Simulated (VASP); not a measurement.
# Al2GaP3 in VASP: notebook, part 3 of 3

VASP 6.6.1. Earlier steps stand in the parts before.

## 5. Single point, PBE

This run uses another cell than the first one, of 19.65 Å³/atom.

INCAR reads:

```
SYSTEM = Al2GaP3
  PREC = Accurate
  ENCUT = 500
  EDIFF = 1E-6
  ISMEAR = 0
  SIGMA = 0.2
  LREAL = .False.
  LASPH = .True.
  NELM = 120
  ALGO = Normal
  ISIF = 2
  LWAVE = .False.
  LCHARG = .False.
  GGA = PE
  NBANDS = 26
  GGA_COMPAT = .False.
```

KPOINTS reads:

```
regular mesh
0
Gamma
  3 3 5
  0 0 0
```

POSCAR reads:

```
Al2GaP3
1.0
    3.1698340390     -5.4743928921      0.0036082770
    3.1698340390      5.4743928921      0.0036082770
   -0.0198668254      0.0000000000      3.3965244527
Al Ga P
2 1 3
Direct
    0.6671859776      0.3328140224      0.0000000000
    0.3328140224      0.6671859776      0.0000000000
    0.0000000000      0.0000000000      0.0000000000
    0.0000000000      0.5000000000      0.5000000000
    0.5000000000      0.0000000000      0.5000000000
    0.5000000000      0.5000000000      0.5000000000
```

Command:

```sh
$ cat potpaw_PBE.64/Al/POTCAR potpaw_PBE.64/Ga_d/POTCAR potpaw_PBE.64/P/POTCAR > POTCAR
$ mpirun -np 1 vasp_std > vasp.out
```

It took 27 s on 1 thread of Intel Xeon 8481C, shared host; peak memory 0.26 GiB.

The run converged. Its results:

* Free energy: -25.4813 eV
* Pressure: 0.0 GPa
* Largest force: 0.019 eV/Å
* Band gap on the k mesh: zero (bands 17 and 18 overlap by 1.49 eV)

Forces in eV/Å, atoms in the order of the input:
```
Al   0.000  0.019  0.000
Al   0.000 -0.019  0.000
Ga   0.000  0.000  0.000
P    0.000  0.000  0.000
P    0.000  0.000  0.000
P    0.000  0.000  0.000
```

Stress tensor (GPa, compression positive):
```
-0.03  0.00  0.07
 0.00 -0.01  0.00
 0.07  0.00 -0.03
```

Levels at points of the mesh, in eV from the Fermi level:
| k point | band 13 | band 14 | band 15 | band 16 | band 17 | band 18 | band 19 | band 20 | band 21 | band 22 |
| --- | --- | --- | --- | --- | --- | --- | --- | --- | --- | --- |
| (0.00, 0.00, 0.00) | -1.66 | 0.24 | 0.27 | 0.51 | 0.53 | 1.14 | 1.63 | 3.39 | 3.60 | 4.31 |

Caveat: the k points lie up to 0.38 Å⁻¹ apart, too coarse for converged energies and pressures of a metal.

## 6. Single point, PBE

This run uses another cell than the first one, of 28.32 Å³/atom.

INCAR reads:

```
SYSTEM = Al2GaP3
PREC = Accurate
ENCUT = 500
EDIFF = 1E-6
ISMEAR = 0
SIGMA = 0.2
LREAL = .False.
LASPH = .True.
NELM = 120
ALGO = Normal
ISIF = 2
LWAVE = .False.
LCHARG = .False.
GGA = PE
NBANDS = 26
GGA_COMPAT = .False.
```

KPOINTS reads:

```
regular mesh
0
Gamma
  5 5 2
  0 0 0
```

POSCAR reads:

```
Al2GaP3
1.0
    4.5576574358     -0.0000000032      0.0000000000
   -2.2788287152      3.9470471228      0.0000000000
    0.0000000000      0.0000000000      9.4454129525
Al Ga P
2 1 3
Direct
    0.3333333333      0.6666666667      0.5000000000
    0.6666666667      0.3333333333      0.5000000000
    0.0000000000      0.0000000000      0.0000000000
    0.0000000000      0.0000000000      0.7341307676
    0.0000000000      0.0000000000      0.2658692324
    0.0000000000      0.0000000000      0.5000000000
```

Potentials or basis: VASP PAW PBE potentials, release 64 (Al, Ga_d, P).

Command:

```sh
$ cat potpaw_PBE.64/Al/POTCAR potpaw_PBE.64/Ga_d/POTCAR potpaw_PBE.64/P/POTCAR > POTCAR
$ mpirun -np 1 vasp_std > vasp.out
```

OUTCAR:

```text
SYSTEM = Al2GaP3
   PREC = Accurate
   ENCUT = 500
   EDIFF = 1E-6
   ISMEAR = 0
   LREAL = .False.
   LASPH = .True.
   NELM = 120
   ISIF = 2
   GGA = PE

 ion  position               nearest neighbor table
   1  0.333  0.667  0.500-   2 2.63   6 2.63   2 2.63   6 2.63   6 2.63   2 2.63
   2  0.667  0.333  0.500-   1 2.63   6 2.63   1 2.63   6 2.63   6 2.63   1 2.63
   3  0.000  0.000  0.000-   4 2.51   5 2.51
   4  0.000  0.000  0.734-   6 2.21   3 2.51
   5  0.000  0.000  0.266-   6 2.21   3 2.51
   6  0.000  0.000  0.500-   4 2.21   5 2.21   1 2.63   2 2.63   2 2.63   1 2.63   2 2.63   1 2.63

  LATTYP: Found a hexagonal cell.
 ALAT       =     4.5576574358
 C/A-ratio  =     2.0724271373

  Lattice vectors:

 A1 = (   4.5576574358,  -0.0000000032,   0.0000000000)
 A2 = (  -2.2788287152,   3.9470471228,   0.0000000000)
 A3 = (   0.0000000000,   0.0000000000,   9.4454129525)

Analysis of symmetry for initial positions (statically):
=====================================================================
 Subroutine PRICEL returns:
 Original cell was already a primitive cell.

 Routine SETGRP: Setting up the symmetry group for a
 hexagonal supercell.

 Subroutine GETGRP returns: Found 24 space group operations
 (whereof 24 operations were pure point group operations)
 out of a pool of 24 trial point group operations.

The static configuration has the point symmetry D_6h.

Analysis of symmetry for dynamics (positions and initial velocities):
=====================================================================
 Subroutine PRICEL returns:
 Original cell was already a primitive cell.

 Routine SETGRP: Setting up the symmetry group for a
 hexagonal supercell.

 Subroutine GETGRP returns: Found 24 space group operations
 (whereof 24 operations were pure point group operations)
 out of a pool of 24 trial point group operations.

The dynamic configuration has the point symmetry D_6h.

 Subroutine INISYM returns: Found 24 space group operations
 (whereof 24 operations are pure point group operations),
 and found     1 'primitive' translations

----------------------------------------------------------------------------------------

                                     Primitive cell

  volume of cell :     169.9163

  direct lattice vectors                    reciprocal lattice vectors
     4.557657436 -0.000000003  0.000000000     0.219410962  0.126676978  0.000000000
    -2.278828715  3.947047123  0.000000000     0.000000000  0.253353955  0.000000000
     0.000000000  0.000000000  9.445412952     0.000000000  0.000000000  0.105871496

  length of vectors
     4.557657436  4.557657436  9.445412952     0.253353955  0.253353955  0.105871496

  position of ions in fractional coordinates (direct lattice)
     0.333333333  0.666666667  0.500000000
     0.666666667  0.333333333  0.500000000
     0.000000000  0.000000000  0.000000000
     0.000000000  0.000000000  0.734130768
     0.000000000  0.000000000  0.265869232
     0.000000000  0.000000000  0.500000000

  ion indices of the primitive-cell ions
   primitive index   ion index
                 1           1
                 2           2
                 3           3
                 4           4
[... 31 lines left out ...]
  0.000000  0.000000  0.000000      1.000000
  0.200000  0.000000  0.000000      6.000000
  0.400000  0.000000  0.000000      6.000000
  0.200000  0.200000  0.000000      6.000000
  0.400000  0.200000  0.000000      6.000000
  0.000000  0.000000  0.500000      1.000000
  0.200000  0.000000  0.500000      6.000000
  0.400000  0.000000  0.500000      6.000000
  0.200000  0.200000  0.500000      6.000000
  0.400000  0.200000  0.500000      6.000000
   k-points           NKPTS =     10   k-points in BZ     NKDIM =     10   number of bands    NBANDS=     26
   number of dos      NEDOS =    301   number of ions     NIONS =      6
   total plane-waves  NPLWV =  90720
   dimension x,y,z NGX =    36 NGY =   36 NGZ =   70
   dimension x,y,z NGXF=    72 NGYF=   72 NGZF=  140
   ions per type =               2   1   3
   NGX,Y,Z   is equivalent  to a cutoff of  13.13, 13.13, 12.32 a.u.
   NGXF,Y,Z  is equivalent  to a cutoff of  26.26, 26.26, 24.64 a.u.
 SYSTEM =  Al2GaP3
   PREC   = accura    normal or accurate (medium, high low for compatibility)
   ISTART =      0    job   : 0-new  1-cont  2-samecut
   ICHARG =      2    charge: 1-file 2-atom 10-const
   ISPIN  =      1    spin polarized calculation?
   LNONCOLLINEAR =      F non collinear calculations
   LSORBIT =      F    spin-orbit coupling
   LASPH  =      T    aspherical Exc in radial PAW
   ENCUT  =  500.0 eV  36.75 Ry    6.06 a.u.   8.31  8.31 17.22*2*pi/ulx,y,z
   NELM   =    120;   NELMIN=  2; NELMDL= -5     # of ELM steps
   EDIFF  = 0.1E-05   stopping-criterion for ELM
   LREAL  =      F    real-space projection
   EDIFFG = 0.1E-04   stopping-criterion for IOM
   NSW    =      0    number of steps for IOM
   IBRION =     -1    ionic relax: 0-MD 1-quasi-New 2-CG
   NFREE  =      0    steps in history (QN), initial steepest desc. (CG)
   ISIF   =      2    stress and relaxation
   ISYM   =      2    0-nonsym 1-usesym 2-fastsym
   POTIM  = 0.5000    time-step for ionic-motion
   TEBEG  =    0.0;   TEEND  =   0.0 temperature during run
   PSTRESS=    0.0 pullay stress
   NELECT =      34.0000    total number of electrons
   NUPDOWN=      -1.0000    fix difference up-down
   EMIN   =  10.00;   EMAX   =-10.00  energy-range for DOS
   EFERMI =   0.00;   METHOD = LEGACY
   ISMEAR =     0;   SIGMA  =   0.20  broadening in eV -4-tet -1-fermi 0-gaus
   EFERMI_NEDOS =   21; number of points for ismear=-14 and -15
   IALGO  =     38    algorithm
   IMIX   =      4    mixing-type and parameters
     AMIX     =   0.40;   BMIX     =  1.00
     AMIX_MAG =   1.60;   BMIX_MAG =  1.00
  volume/ion in A,a.u.               =      28.32       191.11
  Fermi-wavevector in a.u.,A,eV,Ry     =   0.957538  1.809485 12.474904  0.916880
  Thomas-Fermi vector in A             =   2.086565
   LORBIT       =      0    0 simple, 1 ext, 2 COOP (PROOUT), +10 PAW based schemes
   GGA     = PE    functional components
   LHFCALC =     F    Hartree Fock is set to
   AEXX    =    0.0000 exact exchange contribution
   IVDW    =     0    specifies the selected vdW correction
   LEPSILON=     F    determine dielectric tensor
   LRPA    =     F    only Hartree local field effects (RPA)
 non-spin polarized calculation
 Gauss-broadening in eV      SIGMA  =   0.20
  energy-cutoff  :      500.00
  volume of cell :      169.92
 maximum number of plane-waves:      4342
 NGX is ok and might be reduce to    36

 number of electron      34.0000002 magnetization

 Free energy of the ion-electron system (eV)
  ---------------------------------------------------
  ext. energy  EPLUGINS =         0.00000000
  ---------------------------------------------------
  free energy    TOTEN  =       -22.05562557 eV

  energy without entropy =      -21.98384528  energy(sigma->0) =      -22.01973543

 E-fermi :   2.4622     XC(G=0):  -7.9597

 val. band max:        2.4106864544   @ k =   0.2000   0.0000   0.0000
 cond. band min:       2.5603062146   @ k =   0.2000   0.2000   0.0000
 fundamental gap:      0.1496197603
 Fermi energy:         2.4622062915

 k-point     1 :       0.0000    0.0000    0.0000
  band No.  band energies     occupation
      1     -12.2872      2.00000
      2     -12.2872      2.00000
      3     -12.2633      2.00000
      4     -12.1987      2.00000
      5     -12.1987      2.00000
      6     -10.8431      2.00000
[... 279 lines left out ...]
     25       8.8798      0.00000
     26       8.9102      0.00000

------------------------ aborting loop because EDIFF is reached ----------------------------------------

  FORCE on cell =-STRESS in cart. coord.  units (eV):
  Direction    XX          YY          ZZ          XY          YZ          ZX
  --------------------------------------------------------------------------------------
  -------------------------------------------------------------------------------------
  Total        0.1278627      0.1278627      0.3343816     -0.0000000     -0.0000000      0.0000000
  in kB        1.2056456      1.2056456      3.1529571     -0.0000000     -0.0000000      0.0000000
  external PRESSURE =       1.8547494 kB  Pullay stress =       0.0000000 kB

 VOLUME and BASIS-vectors are now :
 -----------------------------------------------------------------------------
  energy-cutoff  :      500.00
  volume of cell :      169.92
      direct lattice vectors                 reciprocal lattice vectors
     4.557657436 -0.000000003  0.000000000     0.219410962  0.126676978  0.000000000
    -2.278828715  3.947047123  0.000000000     0.000000000  0.253353955  0.000000000
     0.000000000  0.000000000  9.445412952     0.000000000  0.000000000  0.105871496

 POSITION                                       TOTAL-FORCE (eV/Angst)
 -----------------------------------------------------------------------------------
      0.00000      2.63136      4.72271        -0.000000      0.000000      0.000000
      2.27883      1.31568      4.72271         0.000000      0.000000      0.000000
      0.00000      0.00000      0.00000         0.000000     -0.000000      0.000000
      0.00000      0.00000      6.93417        -0.000000     -0.000000     -0.028482
      0.00000      0.00000      2.51124        -0.000000     -0.000000      0.028482
      0.00000      0.00000      4.72271         0.000000     -0.000000      0.000000
 -----------------------------------------------------------------------------------
    total drift:                                0.000000     -0.000000     -0.000000

  FREE ENERGIE OF THE ION-ELECTRON SYSTEM (eV)
  ---------------------------------------------------
  free  energy   TOTEN  =       -22.0556255738 eV

  energy  without entropy=      -21.9838452815  energy(sigma->0) =      -22.01973543
```

It used 37 s of CPU time on 1 thread of Intel(R) Xeon(R) Processor (Emerald Rapids), on a shared host.

Results:

```yaml
Free_energy: -22.0556 eV
Pressure: 0.2 GPa
Largest_force: 0.028 eV/Å
Band_gap_on_the_k_mesh: zero (bands 17 and 18 overlap by 0.70 eV)
```

Forces on the atoms (eV/Å):
```
Al   0.000  0.000  0.000
Al   0.000  0.000  0.000
Ga   0.000  0.000  0.000
P    0.000  0.000 -0.028
P    0.000  0.000  0.028
P    0.000  0.000  0.000
```

Levels at points of the mesh, in eV from the Fermi level:
| k point | band 13 | band 14 | band 15 | band 16 | band 17 | band 18 | band 19 | band 20 | band 21 | band 22 |
| --- | --- | --- | --- | --- | --- | --- | --- | --- | --- | --- |
| (0.00, 0.00, 0.00) | -3.37 | -0.80 | -0.80 | -0.37 | -0.37 | 0.60 | 0.60 | 0.85 | 1.92 | 2.27 |
| (0.00, 0.00, 0.50) | -1.57 | -0.80 | -0.80 | -0.54 | -0.54 | -0.52 | 0.85 | 0.99 | 0.99 | 1.92 |

Caveat: semilocal functionals underestimate gaps, and a narrow one can read as zero.

## 7. The runs side by side

```tsv
task	cell	k mesh	gap on the mesh (eV)	pressure (GPa)	relaxed volume (Å³/atom)	largest force (eV/Å)
relaxation of cell and atoms	relaxed from a = 5.719, b = 5.719, c = 3.806 Å, angles 90.0, 90.0, 120.0°, 6 atoms, atomic positions A	3 × 3 × 4	none	-0.1	20.21	-
relaxation of cell and atoms	relaxed from a = 3.990, b = 3.990, c = 8.849 Å, angles 90.0, 90.0, 120.0°, 6 atoms, atomic positions B	5 × 5 × 2	none	0.0	28.45	0.01
single point	a = 4.539, b = 4.539, c = 9.493 Å, angles 90.0, 90.0, 120.0°, 6 atoms, atomic positions C	5 × 5 × 2	none	0.2	-	0.03
single point	a = 6.326, b = 6.326, c = 3.397 Å, angles 90.1, 90.1, 119.9°, 6 atoms, atomic positions D	3 × 3 × 5	none	0.0	-	0.02
single point	a = 4.558, b = 4.558, c = 9.445 Å, angles 90.0, 90.0, 120.0°, 6 atoms, atomic positions E	5 × 5 × 2	none	0.2	-	0.03
```

Alike in all rows: level PBE; potentials or basis VASP PAW PBE potentials, release 64 (Al, Ga_d, P); no spin polarisation; cutoff (eV) 500; smearing gaussian 0.2 eV.

Caveats: some runs use coarse meshes; semilocal functionals underestimate gaps, and a narrow one can read as zero (at least some runs); a cell axis changed by over 15 % at a fixed basis, so the end point is rough (at least some runs); the volume moved by over 15 % at a fixed basis, so the end points are rough (at least some runs).

Total energies depend on the potentials used, so only differences within one code and one set of settings carry meaning.

The gap in the log of VASP goes by the Fermi energy; the results here count the filled bands.